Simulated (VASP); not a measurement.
# ZnSe (F-43m) in VASP: single point with PBE

Aim: the single point of ZnSe with PBE.

All numbers are computed with VASP 6.6.1; they aren't measurements. Logs are shortened: lines on timing, memory, paths and dates and some standing lists are left out, and cuts for length are marked.

### 1 The cell of the first run

Symmetry: F-43m, No. 216, cubic system. The conventional cell has a = 5.732 Å, b = 5.732 Å, c = 5.732 Å, α = 90.00°, β = 90.00°, γ = 90.00°. Zn (site symmetry -43m) has 4 Se at 2.48 Å within 3.3 Å. Se (site symmetry -43m) has 4 Zn at 2.48 Å within 3.3 Å.

### 2 Single point, PBE

File INCAR:

```
PREC = Accurate
ENCUT = 500
EDIFF = 1E-6
ISMEAR = 0
SIGMA = 0.02
LREAL = F
LASPH = T
NELM = 120
ALGO = Normal
ISIF = 2
LWAVE = F
LCHARG = T
GGA = PE
LELF = T
LVHAR = T
NBANDS = 16
GGA_COMPAT = F
```

File KPOINTS:

```
Automatic mesh
0
Gamma
  8 8 8
```

File POSCAR:

```
ZnSe
1.0
    0.0000000000      2.8658805868      2.8658805868
    2.8658805868      0.0000000000      2.8658805868
    2.8658805868      2.8658805868      0.0000000000
Zn Se
1 1
Direct
    0.0000000000      0.0000000000      0.0000000000
    0.7500000000      0.7500000000      0.7500000000
```

Potentials or basis: VASP PAW PBE potentials, release 64 (Zn, Se).

The run is started by

```console
cat potpaw_PBE.64/Zn/POTCAR potpaw_PBE.64/Se/POTCAR > POTCAR
mpirun -np 1 vasp_std > vasp.out
```

OUTCAR:

```text
PREC = Accurate
   ENCUT = 500
   EDIFF = 1E-6
   ISMEAR = 0
   LREAL = F
   LASPH = T
   NELM = 120
   ISIF = 2
   GGA = PE

 ion  position               nearest neighbor table
   1  0.000  0.000  0.000-   2 2.48   2 2.48   2 2.48   2 2.48
   2  0.750  0.750  0.750-   1 2.48   1 2.48   1 2.48   1 2.48

  LATTYP: Found a face centered cubic cell.
 ALAT       =     5.7317611736

  Lattice vectors:

 A1 = (   0.0000000000,   2.8658805868,   2.8658805868)
 A2 = (   2.8658805868,   0.0000000000,   2.8658805868)
 A3 = (   2.8658805868,   2.8658805868,   0.0000000000)

Analysis of symmetry for initial positions (statically):
=====================================================================
 Subroutine PRICEL returns:
 Original cell was already a primitive cell.

 Routine SETGRP: Setting up the symmetry group for a
 face centered cubic supercell.

 Subroutine GETGRP returns: Found 24 space group operations
 (whereof 24 operations were pure point group operations)
 out of a pool of 48 trial point group operations.

The static configuration has the point symmetry T_d .

Analysis of symmetry for dynamics (positions and initial velocities):
=====================================================================
 Subroutine PRICEL returns:
 Original cell was already a primitive cell.

 Routine SETGRP: Setting up the symmetry group for a
 face centered cubic supercell.

 Subroutine GETGRP returns: Found 24 space group operations
 (whereof 24 operations were pure point group operations)
 out of a pool of 48 trial point group operations.

The dynamic configuration has the point symmetry T_d .

 Subroutine INISYM returns: Found 24 space group operations
 (whereof 24 operations are pure point group operations),
 and found     1 'primitive' translations

----------------------------------------------------------------------------------------

                                     Primitive cell

  volume of cell :      47.0765

  direct lattice vectors                    reciprocal lattice vectors
     0.000000000  2.865880587  2.865880587    -0.174466446  0.174466446  0.174466446
     2.865880587  0.000000000  2.865880587     0.174466446 -0.174466446  0.174466446
     2.865880587  2.865880587  0.000000000     0.174466446  0.174466446 -0.174466446

  length of vectors
     4.052967194  4.052967194  4.052967194     0.302184748  0.302184748  0.302184748

  position of ions in fractional coordinates (direct lattice)
     0.000000000  0.000000000  0.000000000
     0.750000000  0.750000000  0.750000000

  ion indices of the primitive-cell ions
   primitive index   ion index
                 1           1
                 2           2

----------------------------------------------------------------------------------------

 KPOINTS: Automatic mesh

Automatic generation of k-mesh.
 Grid dimensions read from file:
 generate k-points for:    8    8    8

 Generating k-lattice:

  Cartesian coordinates                     Fractional coordinates (reciprocal lattice)
    -0.021808306  0.021808306  0.021808306     0.125000000  0.000000000  0.000000000
     0.021808306 -0.021808306  0.021808306     0.000000000  0.125000000  0.000000000
     0.021808306  0.021808306 -0.021808306     0.000000000  0.000000000  0.125000000

  Length of vectors
     0.037773094  0.037773094  0.037773094

  Shift w.r.t. Gamma in fractional coordinates (k-lattice)
     0.000000000  0.000000000  0.000000000

 Subroutine IBZKPT returns following result:
 ===========================================

 Found     29 irreducible k-points:

 Following reciprocal coordinates:
            Coordinates               Weight
  0.000000  0.000000  0.000000      1.000000
  0.125000  0.000000  0.000000      8.000000
  0.250000  0.000000  0.000000      8.000000
  0.375000  0.000000  0.000000      8.000000
  0.500000  0.000000  0.000000      4.000000
  0.125000  0.125000  0.000000      6.000000
[... 16 lines left out ...]
  0.500000  0.250000  0.125000     48.000000
 -0.375000  0.250000  0.125000     24.000000
 [... further k-points ...]
   k-points           NKPTS =     29   k-points in BZ     NKDIM =     29   number of bands    NBANDS=     16
   number of dos      NEDOS =    301   number of ions     NIONS =      2
   total plane-waves  NPLWV =  27000
   dimension x,y,z NGX =    30 NGY =   30 NGZ =   30
   dimension x,y,z NGXF=    60 NGYF=   60 NGZF=   60
   ions per type =               1   1
   NGX,Y,Z   is equivalent  to a cutoff of  12.31, 12.31, 12.31 a.u.
   NGXF,Y,Z  is equivalent  to a cutoff of  24.61, 24.61, 24.61 a.u.
 SYSTEM =  unknown system
   PREC   = accura    normal or accurate (medium, high low for compatibility)
   ISTART =      0    job   : 0-new  1-cont  2-samecut
   ICHARG =      2    charge: 1-file 2-atom 10-const
   ISPIN  =      1    spin polarized calculation?
   LNONCOLLINEAR =      F non collinear calculations
   LSORBIT =      F    spin-orbit coupling
   LASPH  =      T    aspherical Exc in radial PAW
   ENCUT  =  500.0 eV  36.75 Ry    6.06 a.u.   7.39  7.39  7.39*2*pi/ulx,y,z
   NELM   =    120;   NELMIN=  2; NELMDL= -5     # of ELM steps
   EDIFF  = 0.1E-05   stopping-criterion for ELM
   LREAL  =      F    real-space projection
   EDIFFG = 0.1E-04   stopping-criterion for IOM
   NSW    =      0    number of steps for IOM
   IBRION =     -1    ionic relax: 0-MD 1-quasi-New 2-CG
   NFREE  =      0    steps in history (QN), initial steepest desc. (CG)
   ISIF   =      2    stress and relaxation
   ISYM   =      2    0-nonsym 1-usesym 2-fastsym
   POTIM  = 0.5000    time-step for ionic-motion
   TEBEG  =    0.0;   TEEND  =   0.0 temperature during run
   PSTRESS=    0.0 pullay stress
   NELECT =      18.0000    total number of electrons
   NUPDOWN=      -1.0000    fix difference up-down
   EMIN   =  10.00;   EMAX   =-10.00  energy-range for DOS
   EFERMI =   0.00;   METHOD = LEGACY
   ISMEAR =     0;   SIGMA  =   0.02  broadening in eV -4-tet -1-fermi 0-gaus
   EFERMI_NEDOS =   21; number of points for ismear=-14 and -15
   IALGO  =     38    algorithm
   IMIX   =      4    mixing-type and parameters
     AMIX     =   0.40;   BMIX     =  1.00
     AMIX_MAG =   1.60;   BMIX_MAG =  1.00
  volume/ion in A,a.u.               =      23.54       158.84
  Fermi-wavevector in a.u.,A,eV,Ry     =   1.188222  2.245414 19.209677  1.411871
  Thomas-Fermi vector in A             =   2.324356
   LORBIT       =      0    0 simple, 1 ext, 2 COOP (PROOUT), +10 PAW based schemes
   GGA     = PE    functional components
   LHFCALC =     F    Hartree Fock is set to
   AEXX    =    0.0000 exact exchange contribution
   IVDW    =     0    specifies the selected vdW correction
   LEPSILON=     F    determine dielectric tensor
   LRPA    =     F    only Hartree local field effects (RPA)
 non-spin polarized calculation
 Gauss-broadening in eV      SIGMA  =   0.02
  energy-cutoff  :      500.00
  volume of cell :       47.08
 maximum number of plane-waves:      1243
 NGX is ok and might be reduce to    30

 number of electron      18.0000017 magnetization

 Free energy of the ion-electron system (eV)
  ---------------------------------------------------
  ext. energy  EPLUGINS =         0.00000000
  ---------------------------------------------------
  free energy    TOTEN  =        -6.03229450 eV

  energy without entropy =       -6.03229450  energy(sigma->0) =       -6.03229450

 E-fermi :   1.4157     XC(G=0):  -9.1683

 val. band max:        1.3294182073   @ k =   0.0000   0.0000   0.0000
 cond. band min:       2.4851267272   @ k =   0.0000   0.0000   0.0000
 fundamental gap:      1.1557085199
 Fermi energy:         1.4156644741

 k-point     1 :       0.0000    0.0000    0.0000
  band No.  band energies     occupation
      1     -11.7188      2.00000
      2      -5.0995      2.00000
      3      -5.0995      2.00000
      4      -5.0995      2.00000
      5      -4.7597      2.00000
      6      -4.7597      2.00000
[... 8 lines left out ...]
     15      12.7189      0.00000
     16      12.7189      0.00000

 k-point     2 :       0.1250    0.0000    0.0000
  band No.  band energies     occupation
      1     -11.6246      2.00000
      2      -5.0907      2.00000
      3      -5.0849      2.00000
      4      -5.0849      2.00000
      5      -4.7609      2.00000
      6      -4.7609      2.00000
[... 8 lines left out ...]
     15      11.9647      0.00000
     16      11.9865      0.00000

 k-point     3 :       0.2500    0.0000    0.0000
  band No.  band energies     occupation
      1     -11.3809      2.00000
      2      -5.0527      2.00000
      3      -5.0527      2.00000
      4      -5.0325      2.00000
      5      -4.7595      2.00000
      6      -4.7595      2.00000
[... 8 lines left out ...]
     15      11.7288      0.00000
     16      11.9871      0.00000

 k-point     4 :       0.3750    0.0000    0.0000
  band No.  band energies     occupation
      1     -11.1091      2.00000
      2      -5.0267      2.00000
      3      -5.0267      2.00000
      4      -4.8458      2.00000
      5      -4.7498      2.00000
      6      -4.7498      2.00000
[... 8 lines left out ...]
     15      12.7973      0.00000
     16      12.7973      0.00000

 k-point     5 :       0.5000    0.0000    0.0000
  band No.  band energies     occupation
      1     -10.9862      2.00000
      2      -5.0184      2.00000
      3      -5.0184      2.00000
      4      -4.7429      2.00000
      5      -4.7429      2.00000
      6      -4.6129      2.00000
[... 8 lines left out ...]
     15      14.2965      0.00000
     16      14.2965      0.00000

 k-point     6 :       0.1250    0.1250    0.0000
  band No.  band energies     occupation
      1     -11.5932      2.00000
      2      -5.1042      2.00000
      3      -5.0717      2.00000
      4      -5.0717      2.00000
      5      -4.7699      2.00000
      6      -4.7532      2.00000
[... 8 lines left out ...]
     15      12.4115      0.00000
     16      12.9363      0.00000

 k-point     7 :       0.2500    0.1250    0.0000
  band No.  band energies     occupation
      1     -11.3986      2.00000
      2      -5.0847      2.00000
      3      -5.0376      2.00000
      4      -5.0323      2.00000
      5      -4.7746      2.00000
      6      -4.7474      2.00000
[... 8 lines left out ...]
     15      12.8017      0.00000
     16      13.3142      0.00000

 k-point     8 :       0.3750    0.1250    0.0000
  band No.  band energies     occupation
      1     -11.1323      2.00000
      2      -5.0365      2.00000
      3      -5.0073      2.00000
      4      -4.9237      2.00000
      5      -4.7559      2.00000
      6      -4.7408      2.00000
[... 8 lines left out ...]
     15      12.9966      0.00000
     16      13.5229      0.00000

 k-point     9 :       0.5000    0.1250    0.0000
  band No.  band energies     occupation
      1     -10.9535      2.00000
      2      -5.0162      2.00000
      3      -4.9969      2.00000
      4      -4.7787      2.00000
      5      -4.7411      2.00000
      6      -4.6262      2.00000
[... 8 lines left out ...]
     15      13.6033      0.00000
     16      14.3135      0.00000
[... 172 lines left out ...]
 k-point    19 :       0.5000    0.3750    0.0000
  band No.  band energies     occupation
      1     -10.7785      2.00000
      2      -5.0345      2.00000
      3      -4.8888      2.00000
      4      -4.8724      2.00000
      5      -4.7233      2.00000
      6      -4.6067      2.00000
[... 8 lines left out ...]
     15      14.8103      0.00000
     16      15.3921      0.00000

 k-point    20 :      -0.3750    0.3750    0.0000
  band No.  band energies     occupation
      1     -10.7570      2.00000
      2      -5.0088      2.00000
      3      -4.9071      2.00000
      4      -4.8271      2.00000
      5      -4.7398      2.00000
      6      -4.5171      2.00000
[... 8 lines left out ...]
     15      13.2412      0.00000
     16      16.3949      0.00000

 k-point    21 :       0.5000    0.5000    0.0000
  band No.  band energies     occupation
      1     -10.7381      2.00000
      2      -5.0510      2.00000
      3      -4.8672      2.00000
      4      -4.8672      2.00000
      5      -4.7155      2.00000
      6      -4.5927      2.00000
[... 8 lines left out ...]
     15      15.1580      0.00000
     16      15.6036      0.00000

 k-point    22 :       0.3750    0.2500    0.1250
  band No.  band energies     occupation
      1     -11.1908      2.00000
      2      -5.0520      2.00000
      3      -5.0043      2.00000
      4      -4.9751      2.00000
      5      -4.7719      2.00000
      6      -4.7370      2.00000
[... 8 lines left out ...]
     15      13.4765      0.00000
     16      14.5918      0.00000

 k-point    23 :       0.5000    0.2500    0.1250
  band No.  band energies     occupation
      1     -10.9644      2.00000
      2      -5.0082      2.00000
      3      -4.9817      2.00000
      4      -4.8529      2.00000
      5      -4.7478      2.00000
      6      -4.6961      2.00000
[... 8 lines left out ...]
     15      13.7689      0.00000
     16      14.8889      0.00000

 k-point    24 :      -0.3750    0.2500    0.1250
  band No.  band energies     occupation
      1     -10.8642      2.00000
      2      -5.0012      2.00000
      3      -4.9690      2.00000
      4      -4.7867      2.00000
      5      -4.7527      2.00000
      6      -4.5659      2.00000
[... 8 lines left out ...]
     15      13.9529      0.00000
     16      14.7440      0.00000

 [... further k-points ...]

------------------------ aborting loop because EDIFF is reached ----------------------------------------

  FORCE on cell =-STRESS in cart. coord.  units (eV):
  Direction    XX          YY          ZZ          XY          YZ          ZX
  --------------------------------------------------------------------------------------
  -------------------------------------------------------------------------------------
  Total        0.0696609      0.0696609      0.0696609      0.0000000     -0.0000000     -0.0000000
  in kB        2.3708029      2.3708029      2.3708029      0.0000000     -0.0000000     -0.0000000
  external PRESSURE =       2.3708029 kB  Pullay stress =       0.0000000 kB

 VOLUME and BASIS-vectors are now :
 -----------------------------------------------------------------------------
  energy-cutoff  :      500.00
  volume of cell :       47.08
      direct lattice vectors                 reciprocal lattice vectors
     0.000000000  2.865880587  2.865880587    -0.174466446  0.174466446  0.174466446
     2.865880587  0.000000000  2.865880587     0.174466446 -0.174466446  0.174466446
     2.865880587  2.865880587  0.000000000     0.174466446  0.174466446 -0.174466446

 POSITION                                       TOTAL-FORCE (eV/Angst)
 -----------------------------------------------------------------------------------
      0.00000      0.00000      0.00000         0.000000      0.000000     -0.000000
      4.29882      4.29882      4.29882        -0.000000     -0.000000      0.000000
 -----------------------------------------------------------------------------------
    total drift:                                0.000000      0.000000      0.000001

  FREE ENERGIE OF THE ION-ELECTRON SYSTEM (eV)
  ---------------------------------------------------
  free  energy   TOTEN  =        -6.0322945007 eV

  energy  without entropy=       -6.0322945007  energy(sigma->0) =       -6.03229450
```

It took 27 s on 1 thread of Intel Xeon 8481C, shared host; peak memory 0.17 GiB.

What came out:

```yaml
Free_energy: -6.0323 eV
Pressure: 0.2 GPa
Band_gap_on_the_k_mesh: 1.16 eV
```
